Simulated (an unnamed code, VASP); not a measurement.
# Two plane-wave programs on Be16CO

```xyz
18
Lattice="4.5254 0.0000 0.0000 -2.2627 3.9191 0.0000 0.0000 0.0000 23.4762" Properties=species:S:1:pos:R:3 pbc="T T T"
Be    1.1314    0.6532    4.0000
Be    0.0000    2.6128    4.0000
Be    3.3941    0.6532    4.0000
Be    2.2627    2.6128    4.0000
Be    0.0000    1.3064    5.7834
Be   -1.1314    3.2660    5.7834
Be    2.2627    1.3064    5.7834
Be    1.1314    3.2660    5.7834
Be    1.1314    0.6532    7.6108
Be    0.0000    2.6128    7.6108
Be    3.3941    0.6532    7.6108
Be    2.2627    2.6128    7.6108
Be    0.0000    1.3064    9.4762
Be   -1.1314    3.2660    9.4762
Be    2.2627    1.3064    9.4762
Be    1.1314    3.2660    9.4762
C     0.0000    1.3064   11.9462
O     1.0046    0.7264   11.9462
```

Alike in both runs: task single point; functional PBE; k mesh 6 × 6 × 1; occupations gaussian, width 0.1 eV; no spin polarisation.

```csv
,VASP,unnamed code
version,VASP 6.6.1,unnamed code
potentials or method,"VASP PAW PBE potentials, release 64 (Be, C_h, O_h)","scalar-relativistic, plane waves, PAW"
plane-wave cutoff (eV),1000,420
valence electrons in the cell,42,42
```

VASP gave:

```
gap on the k mesh at the Fermi level (eV) : none
rms of the force components (eV/Å)        : 0.354
```

**Question.** Estimate the unnamed code's values.

**Answer.** gap on the k mesh at the Fermi level (eV): none; rms of the force components (eV/Å): 0.357.

Atom by atom the forces differ by 0.007 eV/Å (rms over components). A gap of «none» marks a metal or a gap that the smearing closes. The functional is the same, so the differences come from potentials, cutoffs and numerics.

Run times:

|  | VASP | unnamed code |
| --- | --- | --- |
| wall time | not given | 3.9 s |
| run on | 1 core | 4 threads |
| processor | Intel Xeon 6975P-C (Granite Rapids) | AMD EPYC 7R13 (Zen 3) |
| launch command | `mpirun -np 1 vasp_std > vasp.out` | `dft run input.yaml --threads 4 --pin off --max-ram 12288MiB --backend cpu --events-out ev --progress --plain --runs-dir out` |

Each run was timed once on a host shared with other jobs, which can slow it. A run may also have computed things that aren't shown. The unnamed code was a development build.
